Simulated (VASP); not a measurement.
# NaCl (Fm-3m) in VASP: further runs, part 2 of 2

VASP 6.6.1.

**3. Relaxation of cell and atoms, PBE**

This run uses another cell than the first one, of 22.19 Å³/atom.

Contents of INCAR:

```
SYSTEM = NaCl
ALGO = Normal
EDIFF = 1E-7
EDIFFG = -0.05
ENCUT = 500
GGA = PE
GGA_COMPAT = .FALSE.
IBRION = 2
ISIF = 3
ISMEAR = 0
LASPH = .TRUE.
LCHARG = .FALSE.
LREAL = .FALSE.
LWAVE = .FALSE.
NELM = 120
NELMIN = 4
NSW = 80
PREC = Accurate
SIGMA = 0.01
```

Contents of KPOINTS:

```
k-points
0
G
  6 6 6
  0 0 0
```

Contents of POSCAR:

```
NaCl
1.0
    0.0000000000      2.8100000000      2.8100000000
    2.8100000000      0.0000000000      2.8100000000
    2.8100000000      2.8100000000      0.0000000000
Na Cl
1 1
Direct
    0.0000000000      0.0000000000      0.0000000000
    0.5000000000      0.5000000000      0.5000000000
```

Potentials or basis: VASP PAW PBE potentials, release 64 (Na_pv, Cl).

The run is started by

```console
$ cat potpaw_PBE.64/Na_pv/POTCAR potpaw_PBE.64/Cl/POTCAR > POTCAR
$ mpirun -np 1 vasp_std > vasp.out
```

OUTCAR:

```text
SYSTEM = NaCl
   EDIFF = 1E-7
   EDIFFG = -0.05
   ENCUT = 500
   GGA = PE
   IBRION = 2
   ISIF = 3
   ISMEAR = 0
   LASPH = .TRUE.
   LREAL = .FALSE.
   NELM = 120
   NELMIN = 4
   NSW = 80
   PREC = Accurate

 ion  position               nearest neighbor table
   1  0.000  0.000  0.000-
   2  0.500  0.500  0.500-

  LATTYP: Found a face centered cubic cell.
 ALAT       =     5.6200000000

  Lattice vectors:

 A1 = (   0.0000000000,   2.8100000000,   2.8100000000)
 A2 = (   2.8100000000,   0.0000000000,   2.8100000000)
 A3 = (   2.8100000000,   2.8100000000,   0.0000000000)

Analysis of symmetry for initial positions (statically):
=====================================================================
 Subroutine PRICEL returns:
 Original cell was already a primitive cell.

 Routine SETGRP: Setting up the symmetry group for a
 face centered cubic supercell.

 Subroutine GETGRP returns: Found 48 space group operations
 (whereof 48 operations were pure point group operations)
 out of a pool of 48 trial point group operations.

The static configuration has the point symmetry O_h .

Analysis of symmetry for dynamics (positions and initial velocities):
=====================================================================
 Subroutine PRICEL returns:
 Original cell was already a primitive cell.

 Routine SETGRP: Setting up the symmetry group for a
 face centered cubic supercell.

 Subroutine GETGRP returns: Found 48 space group operations
 (whereof 48 operations were pure point group operations)
 out of a pool of 48 trial point group operations.

The dynamic configuration has the point symmetry O_h .

 Subroutine INISYM returns: Found 48 space group operations
 (whereof 48 operations are pure point group operations),
 and found     1 'primitive' translations

----------------------------------------------------------------------------------------

                                     Primitive cell

  volume of cell :      44.3761

  direct lattice vectors                    reciprocal lattice vectors
     0.000000000  2.810000000  2.810000000    -0.177935943  0.177935943  0.177935943
     2.810000000  0.000000000  2.810000000     0.177935943 -0.177935943  0.177935943
     2.810000000  2.810000000  0.000000000     0.177935943  0.177935943 -0.177935943

  length of vectors
     3.973940110  3.973940110  3.973940110     0.308194094  0.308194094  0.308194094

  position of ions in fractional coordinates (direct lattice)
     0.000000000  0.000000000  0.000000000
     0.500000000  0.500000000  0.500000000

  ion indices of the primitive-cell ions
   primitive index   ion index
                 1           1
                 2           2

----------------------------------------------------------------------------------------

 KPOINTS: k-points

Automatic generation of k-mesh.
 Grid dimensions read from file:
 generate k-points for:    6    6    6

 Generating k-lattice:

  Cartesian coordinates                     Fractional coordinates (reciprocal lattice)
    -0.029655991  0.029655991  0.029655991     0.166666667  0.000000000  0.000000000
     0.029655991 -0.029655991  0.029655991     0.000000000  0.166666667  0.000000000
     0.029655991  0.029655991 -0.029655991     0.000000000  0.000000000  0.166666667

  Length of vectors
     0.051365682  0.051365682  0.051365682

  Shift w.r.t. Gamma in fractional coordinates (k-lattice)
     0.000000000  0.000000000  0.000000000

 Subroutine IBZKPT returns following result:
 ===========================================

 Found     16 irreducible k-points:

 Following reciprocal coordinates:
            Coordinates               Weight
  0.000000  0.000000  0.000000      1.000000
  0.166667  0.000000  0.000000      8.000000
  0.333333  0.000000  0.000000      8.000000
  0.500000  0.000000  0.000000      4.000000
  0.166667  0.166667  0.000000      6.000000
  0.333333  0.166667  0.000000     24.000000
[... 8 lines left out ...]
 -0.333333  0.333333  0.166667     24.000000
 -0.333333  0.500000  0.166667     12.000000
   k-points           NKPTS =     16   k-points in BZ     NKDIM =     16   number of bands    NBANDS=     11
   number of dos      NEDOS =    301   number of ions     NIONS =      2
   total plane-waves  NPLWV =  27000
   dimension x,y,z NGX =    30 NGY =   30 NGZ =   30
   dimension x,y,z NGXF=    60 NGYF=   60 NGZF=   60
   ions per type =               1   1
   NGX,Y,Z   is equivalent  to a cutoff of  12.55, 12.55, 12.55 a.u.
   NGXF,Y,Z  is equivalent  to a cutoff of  25.10, 25.10, 25.10 a.u.
 SYSTEM =  NaCl
   PREC   = accura    normal or accurate (medium, high low for compatibility)
   ISTART =      0    job   : 0-new  1-cont  2-samecut
   ICHARG =      2    charge: 1-file 2-atom 10-const
   ISPIN  =      1    spin polarized calculation?
   LNONCOLLINEAR =      F non collinear calculations
   LSORBIT =      F    spin-orbit coupling
   LASPH  =      T    aspherical Exc in radial PAW
   ENCUT  =  500.0 eV  36.75 Ry    6.06 a.u.   7.25  7.25  7.25*2*pi/ulx,y,z
   NELM   =    120;   NELMIN=  4; NELMDL= -5     # of ELM steps
   EDIFF  = 0.1E-06   stopping-criterion for ELM
   LREAL  =      F    real-space projection
   EDIFFG = -.5E-01   stopping-criterion for IOM
   NSW    =     80    number of steps for IOM
   IBRION =      2    ionic relax: 0-MD 1-quasi-New 2-CG
   NFREE  =      1    steps in history (QN), initial steepest desc. (CG)
   ISIF   =      3    stress and relaxation
   ISYM   =      2    0-nonsym 1-usesym 2-fastsym
   POTIM  = 0.5000    time-step for ionic-motion
   TEBEG  =    0.0;   TEEND  =   0.0 temperature during run
   PSTRESS=    0.0 pullay stress
   NELECT =      14.0000    total number of electrons
   NUPDOWN=      -1.0000    fix difference up-down
   EMIN   =  10.00;   EMAX   =-10.00  energy-range for DOS
   EFERMI =   0.00;   METHOD = LEGACY
   ISMEAR =     0;   SIGMA  =   0.01  broadening in eV -4-tet -1-fermi 0-gaus
   EFERMI_NEDOS =   21; number of points for ismear=-14 and -15
   IALGO  =     38    algorithm
   IMIX   =      4    mixing-type and parameters
     AMIX     =   0.40;   BMIX     =  1.00
     AMIX_MAG =   1.60;   BMIX_MAG =  1.00
  volume/ion in A,a.u.               =      22.19       149.73
  Fermi-wavevector in a.u.,A,eV,Ry     =   1.114469  2.106040 16.898985  1.242040
  Thomas-Fermi vector in A             =   2.251064
   LORBIT       =      0    0 simple, 1 ext, 2 COOP (PROOUT), +10 PAW based schemes
   GGA     = PE    functional components
   LHFCALC =     F    Hartree Fock is set to
   AEXX    =    0.0000 exact exchange contribution
   IVDW    =     0    specifies the selected vdW correction
   LEPSILON=     F    determine dielectric tensor
   LRPA    =     F    only Hartree local field effects (RPA)
 conjugate gradient relaxation of ions
 non-spin polarized calculation
 Gauss-broadening in eV      SIGMA  =   0.01
  energy-cutoff  :      500.00
  volume of cell :       44.38
 maximum number of plane-waves:      1158
 NGX is ok and might be reduce to    30

--------------------------------------- Ionic step        1  -------------------------------------------

 number of electron      14.0000000 magnetization

 Free energy of the ion-electron system (eV)
  ---------------------------------------------------
  ext. energy  EPLUGINS =         0.00000000
  ---------------------------------------------------
  free energy    TOTEN  =        -6.77178237 eV

  energy without entropy =       -6.77178237  energy(sigma->0) =       -6.77178237

------------------------ aborting loop because EDIFF is reached ----------------------------------------

  FORCE on cell =-STRESS in cart. coord.  units (eV):
  Direction    XX          YY          ZZ          XY          YZ          ZX
  --------------------------------------------------------------------------------------
  -------------------------------------------------------------------------------------
  Total        0.2738458      0.2738458      0.2738458      0.0000000      0.0000000      0.0000000
  in kB        9.8870710      9.8870710      9.8870710      0.0000000      0.0000000      0.0000000
  external PRESSURE =       9.8870710 kB  Pullay stress =       0.0000000 kB
[... 57 lines left out ...]
  energy  without entropy=       -6.7757032609  energy(sigma->0) =       -6.77570326

--------------------------------------- Ionic step        3  -------------------------------------------

 number of electron      13.9999992 magnetization

 Free energy of the ion-electron system (eV)
  ---------------------------------------------------
  ext. energy  EPLUGINS =         0.00000000
  ---------------------------------------------------
  free energy    TOTEN  =        -6.77677496 eV

  energy without entropy =       -6.77677496  energy(sigma->0) =       -6.77677496

 E-fermi :  -0.7907     XC(G=0):  -8.0494

 val. band max:       -0.8870350048   @ k =   0.0000   0.0000   0.0000
 cond. band min:       4.1159040096   @ k =   0.0000   0.0000   0.0000
 fundamental gap:      5.0029390145
 Fermi energy:        -0.7907363435

 k-point     1 :       0.0000    0.0000    0.0000
  band No.  band energies     occupation
      1     -21.7600      2.00000
      2     -21.7600      2.00000
      3     -21.7600      2.00000
      4     -13.4861      2.00000
      5      -0.8870      2.00000
      6      -0.8870      2.00000
      7      -0.8870      2.00000
      8       4.1159      0.00000
      9      10.2032      0.00000
     10      10.2032      0.00000
     11      10.2032      0.00000
[... 237 lines left out ...]
  FREE ENERGIE OF THE ION-ELECTRON SYSTEM (eV)
  ---------------------------------------------------
  free  energy   TOTEN  =        -6.7767749554 eV

  energy  without entropy=       -6.7767749554  energy(sigma->0) =       -6.77677496

 reached required accuracy - stopping structural energy minimisation
```

Wall time 21 s (1 thread of AMD EPYC 7R43 (Zen 3), shared host); peak memory 0.13 GiB.

Results:

```yaml
Free_energy: -6.7768 eV
Relaxed_volume: 23.05 Å³/atom
Relaxed_cell: a = 4.025 Å, b = 4.025 Å, c = 4.025 Å, α = 60.00°, β = 60.00°, γ = 60.00°
Space_group_after_relaxing_to_0.1_Å: Fm-3m (No. 225)
Energy_gained_by_relaxing: 2.5 meV/atom
Ionic_steps: 3
Pressure_after_relaxing: 0.0 GPa
Band_gap_on_the_k_mesh: 5.00 eV
```

The path:
```
step  energy change (eV)  largest force (eV/Å)  pressure (GPa)  volume (Å³)
   1              0.0000                0.0000            0.99        44.38
   2             -0.0039                0.0000            0.44        45.26
   3             -0.0050                0.0000           -0.02        46.10
```

Final structure:
```cif
data_structure
_symmetry_space_group_name_H-M 'P 1'
_symmetry_Int_Tables_number 1
_cell_length_a 4.0248
_cell_length_b 4.0248
_cell_length_c 4.0248
_cell_angle_alpha 60.000
_cell_angle_beta 60.000
_cell_angle_gamma 60.000
_cell_volume 46.10
loop_
_atom_site_label
_atom_site_type_symbol
_atom_site_fract_x
_atom_site_fract_y
_atom_site_fract_z
_atom_site_occupancy
Na1 Na 0.00000 0.00000 0.00000 1
Cl1 Cl 0.50000 0.50000 0.50000 1
```

Levels at points of the mesh, in eV from the valence-band top:
| k point | band 4 | band 5 | band 6 | band 7 | band 8 | band 9 | band 10 | band 11 |
| --- | --- | --- | --- | --- | --- | --- | --- | --- |
| (0.00, 0.00, 0.00) | -12.60 | 0.00 | 0.00 | 0.00 | 5.00 | 11.09 | 11.09 | 11.09 |
| (0.50, 0.00, 0.00) | -12.29 | -1.84 | -0.25 | -0.25 | 7.22 | 10.40 | 10.90 | 10.90 |
| (0.50, 0.50, 0.00) | -12.24 | -1.59 | -0.57 | -0.57 | 7.45 | 8.10 | 11.13 | 14.53 |

As with any semilocal functional, this PBE gap is likely too small. Zero-point motion and thermal expansion aren't in these numbers.
